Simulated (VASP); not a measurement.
Input of a VASP 6.6.1 run:

File INCAR:

```
SYSTEM = MgO
PREC = Accurate
ENCUT = 600
EDIFF = 1E-6
ISMEAR = 0
SIGMA = 0.01
LREAL = .False.
LASPH = .True.
NELM = 120
ALGO = Normal
ISIF = 2
LWAVE = .False.
LCHARG = .False.
NBANDS = 16
GGA_COMPAT = .False.
```

Contents of KPOINTS:

```
regular mesh
0
Gamma
  6 6 6
  0 0 0
```

File POSCAR:

```
MgO
1.0
    3.4265760577      0.0000000000      0.0000000000
   -1.7132880288      2.9675019139      0.0000000000
    0.0000000000      0.0000000000      4.1125883338
Mg O
2 2
Direct
    0.6666666667      0.3333333333      0.7500000000
    0.3333333333      0.6666666667      0.2500000000
    0.6666666667      0.3333333333      0.2500000000
    0.3333333333      0.6666666667      0.7500000000
```

Potentials or basis: VASP PAW LDA potentials, release 64 (Mg, O).

The run is started by

```bash
$ cat potpaw_LDA.64/Mg/POTCAR potpaw_LDA.64/O/POTCAR > POTCAR
$ mpirun -np 1 vasp_std > vasp.out
```

Q: What does it give for the band gap on the k mesh?

A: 3.59 eV.

Q: Predict the pressure.

A: 1.0 GPa.

Stress tensor (GPa, compression positive):
```
1.00 0.00 0.00
0.00 1.00 0.00
0.00 0.00 1.09
```

Cost: the LDA single point behind this (4 atoms in its input) needed 32 s on one MPI rank of Intel Xeon 8259CL. The host was shared with other jobs.
